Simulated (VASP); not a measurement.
C: relaxation of the atoms with LDA

C:

```
C
1.0
     0.00000    1.74809    1.77068
     1.74809    0.00000    1.77068
     1.74809    1.74809    0.00000
C
2
Direct
  0.00000 0.00000 0.00000
  0.25000 0.25000 0.25000
```

This cell differs from its parent crystal: strained cell.

```
Program                : VASP 6.6.1
Task                   : relaxation of the atoms
Functional             : LDA
Potentials or basis    : VASP PAW LDA potentials, release 64 (C)
Cutoff                 : 520 eV
k mesh                 : 10 × 10 × 10
Occupations            : gaussian, width 0.02 eV
Spin                   : no spin polarisation
Dipole correction      : no
Further INCAR settings : ALGO = Normal; EDIFF = 1e-07; IBRION = 2; EDIFFG = -0.002; NSW = 60
```

```json
{
  "Pressure after relaxing": "10.2 GPa",
  "Band gap on the k mesh": "4.07 eV (least direct gap 5.56 eV)"
}
```

Stress tensor (GPa, compression positive):
```
14.39  0.00  0.00
 0.00 14.39  0.00
 0.00  0.00  1.74
```

Final structure:
```
CELL_PARAMETERS angstrom
0.00000 1.74809 1.77068
1.74809 0.00000 1.77068
1.74809 1.74809 0.00000
ATOMIC_POSITIONS crystal
C 0.00000 0.00000 0.00000
C 0.25000 0.25000 0.25000
```

Levels at points of the mesh, in eV from the valence-band top:
```tsv
k point	band 1	band 2	band 3	band 4	band 5	band 6	band 7	band 8
(0.00, 0.00, 0.00)	-22.02	-0.20	0.00	0.00	5.56	5.56	5.72	14.58
(0.50, 0.00, 0.00)	-15.91	-13.96	-3.10	-2.86	8.40	8.58	9.65	15.77
(0.50, 0.50, 0.00)	-13.15	-13.15	-6.51	-6.51	4.95	4.95	17.24	17.24
(0.50, 0.00, 0.50)	-12.94	-12.94	-6.71	-6.71	4.64	4.64	17.30	17.30
```

It used 10 s of CPU time on 1 thread of Intel(R) Xeon(R) Processor (Emerald Rapids), with other jobs on the host.

Caveat: the cell differs from its parent crystal (strained cell). A k mesh can miss the band edges.
